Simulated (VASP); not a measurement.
# Pd in VASP: notebook

Pd is run at these levels: PBEsol; tasks: single point.

Everything below comes from runs of VASP 6.6.1. Logs are shortened: lines on timing, memory, paths and dates and some standing lists are left out, and cuts for length are marked.

**1. The cell of the first run**

It takes space group Fm-3m (No. 225, cubic). Conventional cell: a = 3.876 Å, b = 3.876 Å, c = 3.876 Å, α = 90.00°, β = 90.00°, γ = 90.00°. Pd (site symmetry m-3m) has 12 Pd at 2.74 Å within 3.6 Å.

**2. Single point, PBEsol**

File INCAR:

```
  PREC = Accurate
  ENCUT = 520
  EDIFF = 1E-7
  ISMEAR = 0
  SIGMA = 0.1
  LREAL = F
  LASPH = T
  NELM = 100
  ALGO = Fast
  ISIF = 2
  LWAVE = F
  LCHARG = T
  GGA = PS
  LELF = T
  LVHAR = T
  NBANDS = 11
```

File KPOINTS:

```
regular mesh
0
Gamma
  24 24 24
```

File POSCAR:

```
Pd
1.0
    0.0000000000      1.9377581839      1.9377581839
    1.9377581839      0.0000000000      1.9377581839
    1.9377581839      1.9377581839      0.0000000000
Pd
1
Direct
    0.0000000000      0.0000000000      0.0000000000
```

Potentials or basis: VASP PAW PBE potentials, release 64 (Pd).

Launch:

```sh
> cat potpaw_PBE.64/Pd/POTCAR > POTCAR
> mpirun -np 1 vasp_std > vasp.out
```

OUTCAR:

```text
PREC = Accurate
   ENCUT = 520
   EDIFF = 1E-7
   ISMEAR = 0
   LREAL = F
   LASPH = T
   NELM = 100
   ISIF = 2
   GGA = PS

 ion  position               nearest neighbor table
   1  0.000  0.000  0.000-

  LATTYP: Found a face centered cubic cell.
 ALAT       =     3.8755163678

  Lattice vectors:

 A1 = (   0.0000000000,   1.9377581839,   1.9377581839)
 A2 = (   1.9377581839,   0.0000000000,   1.9377581839)
 A3 = (   1.9377581839,   1.9377581839,   0.0000000000)

Analysis of symmetry for initial positions (statically):
=====================================================================
 Subroutine PRICEL returns:
 Original cell was already a primitive cell.

 Routine SETGRP: Setting up the symmetry group for a
 face centered cubic supercell.

 Subroutine GETGRP returns: Found 48 space group operations
 (whereof 48 operations were pure point group operations)
 out of a pool of 48 trial point group operations.

The static configuration has the point symmetry O_h .

Analysis of symmetry for dynamics (positions and initial velocities):
=====================================================================
 Subroutine PRICEL returns:
 Original cell was already a primitive cell.

 Routine SETGRP: Setting up the symmetry group for a
 face centered cubic supercell.

 Subroutine GETGRP returns: Found 48 space group operations
 (whereof 48 operations were pure point group operations)
 out of a pool of 48 trial point group operations.

The dynamic configuration has the point symmetry O_h .

 Subroutine INISYM returns: Found 48 space group operations
 (whereof 48 operations are pure point group operations),
 and found     1 'primitive' translations

----------------------------------------------------------------------------------------

                                     Primitive cell

  volume of cell :      14.5522

  direct lattice vectors                    reciprocal lattice vectors
     0.000000000  1.937758184  1.937758184    -0.258030132  0.258030132  0.258030132
     1.937758184  0.000000000  1.937758184     0.258030132 -0.258030132  0.258030132
     1.937758184  1.937758184  0.000000000     0.258030132  0.258030132 -0.258030132

  length of vectors
     2.740403904  2.740403904  2.740403904     0.446921299  0.446921299  0.446921299

  position of ions in fractional coordinates (direct lattice)
     0.000000000  0.000000000  0.000000000

  ion indices of the primitive-cell ions
   primitive index   ion index
                 1           1

----------------------------------------------------------------------------------------

 KPOINTS: regular mesh

Automatic generation of k-mesh.
 Grid dimensions read from file:
 generate k-points for:   24   24   24

 Generating k-lattice:

  Cartesian coordinates                     Fractional coordinates (reciprocal lattice)
    -0.010751256  0.010751256  0.010751256     0.041666667  0.000000000  0.000000000
     0.010751256 -0.010751256  0.010751256     0.000000000  0.041666667  0.000000000
     0.010751256  0.010751256 -0.010751256     0.000000000  0.000000000  0.041666667

  Length of vectors
     0.018621721  0.018621721  0.018621721

  Shift w.r.t. Gamma in fractional coordinates (k-lattice)
     0.000000000  0.000000000  0.000000000

 Subroutine IBZKPT returns following result:
 ===========================================

 Found    413 irreducible k-points:

 Following reciprocal coordinates:
            Coordinates               Weight
  0.000000  0.000000  0.000000      1.000000
  0.041667  0.000000  0.000000      8.000000
  0.083333  0.000000  0.000000      8.000000
  0.125000  0.000000  0.000000      8.000000
  0.166667  0.000000  0.000000      8.000000
  0.208333  0.000000  0.000000      8.000000
[... 16 lines left out ...]
  0.416667  0.041667  0.000000     24.000000
  0.458333  0.041667  0.000000     24.000000
 [... further k-points ...]
   k-points           NKPTS =    413   k-points in BZ     NKDIM =    413   number of bands    NBANDS=     11
   number of dos      NEDOS =    301   number of ions     NIONS =      1
   total plane-waves  NPLWV =   8000
   dimension x,y,z NGX =    20 NGY =   20 NGZ =   20
   dimension x,y,z NGXF=    40 NGYF=   40 NGZF=   40
   ions per type =               1
   NGX,Y,Z   is equivalent  to a cutoff of  12.13, 12.13, 12.13 a.u.
   NGXF,Y,Z  is equivalent  to a cutoff of  24.27, 24.27, 24.27 a.u.
 SYSTEM =  unknown system
   PREC   = accura    normal or accurate (medium, high low for compatibility)
   ISTART =      0    job   : 0-new  1-cont  2-samecut
   ICHARG =      2    charge: 1-file 2-atom 10-const
   ISPIN  =      1    spin polarized calculation?
   LNONCOLLINEAR =      F non collinear calculations
   LSORBIT =      F    spin-orbit coupling
   LASPH  =      T    aspherical Exc in radial PAW
   ENCUT  =  520.0 eV  38.22 Ry    6.18 a.u.   5.10  5.10  5.10*2*pi/ulx,y,z
   NELM   =    100;   NELMIN=  2; NELMDL= -5     # of ELM steps
   EDIFF  = 0.1E-06   stopping-criterion for ELM
   LREAL  =      F    real-space projection
   EDIFFG = 0.1E-05   stopping-criterion for IOM
   NSW    =      0    number of steps for IOM
   IBRION =     -1    ionic relax: 0-MD 1-quasi-New 2-CG
   NFREE  =      0    steps in history (QN), initial steepest desc. (CG)
   ISIF   =      2    stress and relaxation
   ISYM   =      2    0-nonsym 1-usesym 2-fastsym
   POTIM  = 0.5000    time-step for ionic-motion
   TEBEG  =    0.0;   TEEND  =   0.0 temperature during run
   PSTRESS=    0.0 pullay stress
   NELECT =      10.0000    total number of electrons
   NUPDOWN=      -1.0000    fix difference up-down
   EMIN   =  10.00;   EMAX   =-10.00  energy-range for DOS
   EFERMI =   0.00;   METHOD = LEGACY
   ISMEAR =     0;   SIGMA  =   0.10  broadening in eV -4-tet -1-fermi 0-gaus
   EFERMI_NEDOS =   21; number of points for ismear=-14 and -15
   IALGO  =     68    algorithm
   IMIX   =      4    mixing-type and parameters
     AMIX     =   0.40;   BMIX     =  1.00
     AMIX_MAG =   1.60;   BMIX_MAG =  1.00
  volume/ion in A,a.u.               =      14.55        98.20
  Fermi-wavevector in a.u.,A,eV,Ry     =   1.444659  2.730009 28.395886  2.087039
  Thomas-Fermi vector in A             =   2.562929
   LORBIT       =      0    0 simple, 1 ext, 2 COOP (PROOUT), +10 PAW based schemes
   GGA     = PS    functional components
   LHFCALC =     F    Hartree Fock is set to
   AEXX    =    0.0000 exact exchange contribution
   IVDW    =     0    specifies the selected vdW correction
   LEPSILON=     F    determine dielectric tensor
   LRPA    =     F    only Hartree local field effects (RPA)
 non-spin polarized calculation
 RMM-DIIS sequential band-by-band and
 Gauss-broadening in eV      SIGMA  =   0.10
  energy-cutoff  :      520.00
  volume of cell :       14.55
 maximum number of plane-waves:       403
   NGX = 11   NGY = 11   NGZ = 11

 number of electron      10.0000002 magnetization

 Free energy of the ion-electron system (eV)
  ---------------------------------------------------
  ext. energy  EPLUGINS =         0.00000000
  ---------------------------------------------------
  free energy    TOTEN  =        -5.96693581 eV

  energy without entropy =       -5.95545088  energy(sigma->0) =       -5.96119334

 E-fermi :   9.8605     XC(G=0): -13.4639

 val. band max:        9.8569479737   @ k =  -0.3333   0.3750   0.1667
 cond. band min:       9.8621725161   @ k =   0.5000   0.1250   0.0000
 fundamental gap:      0.0052245423
 Fermi energy:         9.8604698954

 k-point     1 :       0.0000    0.0000    0.0000
  band No.  band energies     occupation
      1       2.5046      2.00000
      2       6.9362      2.00000
      3       6.9362      2.00000
      4       6.9362      2.00000
      5       8.6053      2.00000
      6       8.6053      2.00000
      7      26.9827      0.00000
      8      31.8302      0.00000
      9      31.8302      0.00000
     10      31.8302      0.00000
     11      37.0943      0.00000

 k-point     2 :       0.0417    0.0000    0.0000
  band No.  band energies     occupation
      1       2.5688      2.00000
      2       6.9122      2.00000
      3       6.9591      2.00000
      4       6.9591      2.00000
      5       8.5938      2.00000
      6       8.5938      2.00000
      7      27.0551      0.00000
      8      31.3751      0.00000
      9      31.9060      0.00000
     10      31.9060      0.00000
     11      37.4602      0.00000

 k-point     3 :       0.0833    0.0000    0.0000
  band No.  band energies     occupation
      1       2.7580      2.00000
      2       6.8469      2.00000
      3       7.0232      2.00000
      4       7.0232      2.00000
      5       8.5648      2.00000
      6       8.5648      2.00000
      7      27.2474      0.00000
      8      30.3330      0.00000
      9      32.1271      0.00000
     10      32.1271      0.00000
     11      37.8428      0.00000

 k-point     4 :       0.1250    0.0000    0.0000
  band No.  band energies     occupation
      1       3.0590      2.00000
      2       6.7604      2.00000
      3       7.1129      2.00000
      4       7.1129      2.00000
      5       8.5356      2.00000
      6       8.5356      2.00000
      7      27.4508      0.00000
      8      29.1250      0.00000
      9      32.4729      0.00000
     10      32.4729      0.00000
     11      37.1655      0.00000
[... 239 lines left out ...]
 k-point    22 :       0.3750    0.0417    0.0000
  band No.  band energies     occupation
      1       4.5426      2.00000
      2       7.0050      2.00000
      3       7.0930      2.00000
      4       8.2720      2.00000
      5       9.5078      2.00000
      6       9.5683      1.99996
      7      20.3919      0.00000
      8      27.0716      0.00000
      9      31.4660      0.00000
     10      32.5123      0.00000
     11      36.6689      0.00000

 k-point    23 :       0.4167    0.0417    0.0000
  band No.  band energies     occupation
      1       4.5064      2.00000
      2       6.9291      2.00000
      3       7.0182      2.00000
      4       8.8694      2.00000
      5       9.6917      1.98298
      6      10.1077      0.00047
      7      19.0083      0.00000
      8      26.7354      0.00000
      9      31.0732      0.00000
     10      31.7285      0.00000
     11      37.1110      0.00000

 k-point    24 :       0.4583    0.0417    0.0000
  band No.  band energies     occupation
      1       4.4684      2.00000
      2       6.8776      2.00000
      3       6.9623      2.00000
      4       9.2541      2.00000
      5       9.8085      1.53796
      6      10.7253      0.00000
      7      17.8856      0.00000
      8      26.5048      0.00000
      9      30.8412      0.00000
     10      31.1326      0.00000
     11      37.3110      0.00000

 [... further k-points ...]
[... 5 lines left out ...]
  --------------------------------------------------------------------------------------
  -------------------------------------------------------------------------------------
  Total       -0.0309144     -0.0309144     -0.0309144     -0.0000000     -0.0000000      0.0000000
  in kB       -3.4036323     -3.4036323     -3.4036323     -0.0000000     -0.0000000      0.0000000
  external PRESSURE =      -3.4036323 kB  Pullay stress =       0.0000000 kB

 VOLUME and BASIS-vectors are now :
 -----------------------------------------------------------------------------
  energy-cutoff  :      520.00
  volume of cell :       14.55
      direct lattice vectors                 reciprocal lattice vectors
     0.000000000  1.937758184  1.937758184    -0.258030132  0.258030132  0.258030132
     1.937758184  0.000000000  1.937758184     0.258030132 -0.258030132  0.258030132
     1.937758184  1.937758184  0.000000000     0.258030132  0.258030132 -0.258030132

 POSITION                                       TOTAL-FORCE (eV/Angst)
 -----------------------------------------------------------------------------------
      0.00000      0.00000      0.00000         0.000000      0.000000      0.000000
 -----------------------------------------------------------------------------------
    total drift:                               -0.000000     -0.000000     -0.000000

  FREE ENERGIE OF THE ION-ELECTRON SYSTEM (eV)
  ---------------------------------------------------
  free  energy   TOTEN  =        -5.9669358053 eV

  energy  without entropy=       -5.9554508831  energy(sigma->0) =       -5.96119334
```

It used 94 s of CPU time on 1 thread of AMD EPYC 7R13 Processor (Zen 3), on a shared host.

What came out:

* Free energy: -5.9669 eV
* Pressure: -0.3 GPa
* Band gap on the k mesh: zero (band 5 reaches 10.16 eV, above the bottom of band 6 at 8.54 eV)

Caveat: the PAW data sets were made with another functional, which shifts forces and pressure a little.

**3. Single point, PBEsol**

This run uses another cell than the first one, of 14.62 Å³/atom, 1.005 times its volume.

File INCAR:

```
SYSTEM = Pd
PREC     = Accurate       ! precision mode
ENCUT    = 500            ! plane-wave cutoff, eV
EDIFF    = 1E-6           ! SCF threshold, eV
ISMEAR   = 0              ! smearing method
SIGMA    = 0.1            ! smearing width, eV
LREAL    = .False.        ! projectors in reciprocal space
LASPH    = .True.         ! aspherical terms in the spheres
NELM     = 120            ! most SCF steps
ALGO     = Normal         ! electronic algorithm
ISIF     = 2              ! what is computed and relaxed
LWAVE    = .False.        ! write WAVECAR
LCHARG   = .False.        ! write CHGCAR
GGA      = PS             ! functional
NBANDS   = 11             ! bands
GGA_COMPAT= .False.
```

File KPOINTS:

```
Automatic mesh
0
Gamma
  8 8 8
  0 0 0
```

File POSCAR:

```
Pd
1.0
    0.0000000000      1.9407024034      1.9407024034
    1.9407024034      0.0000000000      1.9407024034
    1.9407024034      1.9407024034      0.0000000000
Pd
1
Direct
    0.5000000000      0.5000000000      0.5000000000
```

Potentials or basis: VASP PAW PBE potentials, release 64 (Pd).

Launch:

```sh
> cat potpaw_PBE.64/Pd/POTCAR > POTCAR
> mpirun -np 1 vasp_std > vasp.out
```

Run time: 5.1 s. Hardware: 1 thread of Intel Xeon 6975P-C, shared host; peak memory 0.12 GiB.

It converged, with:

```
Free energy            : -5.9408 eV
Pressure               : -0.3 GPa
Band gap on the k mesh : zero (band 5 reaches 10.12 eV, above the bottom of band 6 at 8.50 eV)
```

Levels at points of the mesh, in eV from the Fermi level:
```
           k point  band 2  band 3  band 4  band 5  band 6  band 7  band 8  band 9
(0.00, 0.00, 0.00)   -2.97   -2.97   -2.97   -1.32   -1.32   17.02   21.84   21.84
(0.50, 0.00, 0.00)   -3.02   -3.02   -0.09   -0.09    0.79    7.25   16.37   20.99
(0.50, 0.50, 0.00)   -5.29   -0.11    0.24    0.24    3.14   10.71   13.05   13.05
```

Caveat: the PAW data sets were made with another functional, which shifts forces and pressure a little.

**4. Single point, PBEsol**

This run uses another cell than the first one, of 14.60 Å³/atom, 1.003 times its volume.

File INCAR:

```
SYSTEM = Pd
PREC = Accurate
ENCUT = 500
EDIFF = 1E-6
ISMEAR = 0
SIGMA = 0.1
LREAL = .False.
LASPH = .True.
NELM = 120
ALGO = Normal
ISIF = 2
LWAVE = .False.
LCHARG = .False.
GGA = PS
NBANDS = 11
GGA_COMPAT = .False.
```

File KPOINTS:

```
regular mesh
0
Gamma
  8 8 8
  0 0 0
```

File POSCAR:

```
Pd
1.0
   -1.3699527380      1.3699527380      1.9447870370
    1.3699527380     -1.3699527380      1.9447870370
    1.3699527380      1.3699527380     -1.9447870370
Pd
1
Direct
    0.0000000000      0.0000000000      0.0000000000
```

Launch:

```sh
> cat potpaw_PBE.64/Pd/POTCAR > POTCAR
> mpirun -np 1 vasp_std > vasp.out
```

It took 7.3 s on 1 thread of Intel Xeon 6975P-C, shared host; peak memory 0.13 GiB.

It converged, with:

```
Free energy            : -5.9408 eV
Pressure               : 0.0 GPa
Band gap on the k mesh : zero (band 5 reaches 10.16 eV, above the bottom of band 6 at 8.53 eV)
```

Stress tensor (GPa, compression positive):
```
 0.04  0.00  0.00
 0.00  0.04  0.00
 0.00  0.00 -0.17
```

Levels at points of the mesh, in eV from the Fermi level:
```tsv
k point	band 3	band 4	band 5	band 6	band 7	band 8
(0.00, 0.00, 0.00)	-2.96	-2.96	-1.34	-1.30	17.02	21.78
(0.50, 0.00, 0.00)	-3.01	-0.09	-0.08	0.79	7.26	16.37
(0.50, 0.50, 0.00)	-0.11	0.22	0.25	3.17	10.76	13.02
(0.50, 0.50, 0.50)	-0.11	0.24	0.24	3.09	10.66	13.11
```

Caveat: the k points lie up to 0.41 Å⁻¹ apart; the PAW data sets were made with another functional, which shifts forces and pressure a little.

**5. Single point, PBEsol**

File INCAR:

```
  PREC = Accurate
  ENCUT = 500
  EDIFF = 1E-6
  ISMEAR = 0
  SIGMA = 0.1
  LREAL = False
  LASPH = True
  NELM = 120
  ALGO = Normal
  ISIF = 2
  LWAVE = False
  LCHARG = True
  GGA = PS
  LELF = True
  LVHAR = True
  NBANDS = 11
  GGA_COMPAT = False
```

File KPOINTS:

```
regular mesh
0
Gamma
  9 9 9
```

File POSCAR:

```
Pd
1.0
    1.3694470036      0.7906505962      2.2358513029
   -1.3694470036      0.7906505962      2.2358513029
    0.0000000000     -1.5813011923      2.2358513029
Pd
1
Direct
    0.0000000000      0.0000000000      0.0000000000
```

Launch:

```sh
> cat potpaw_PBE.64/Pd/POTCAR > POTCAR
> mpirun -np 1 vasp_std > vasp.out
```

Run time: 10 s. Hardware: 1 thread of Intel Xeon 6975P-C, shared host; peak memory 0.13 GiB.

It converged, with:

```yaml
Free_energy: -5.9734 eV
Pressure: -0.3 GPa
Band_gap_on_the_k_mesh: zero (band 5 reaches 10.07 eV, above the bottom of band 6 at 8.55 eV)
```

Levels at points of the mesh, in eV from the Fermi level:
| k point | band 3 | band 4 | band 5 | band 6 | band 7 | band 8 |
| --- | --- | --- | --- | --- | --- | --- |
| (0.00, 0.00, 0.00) | -2.91 | -2.90 | -1.23 | -1.23 | 17.17 | 22.03 |

Caveat: the PAW data sets were made with another functional, which shifts forces and pressure a little.

(Continued in part 2 of 2.)
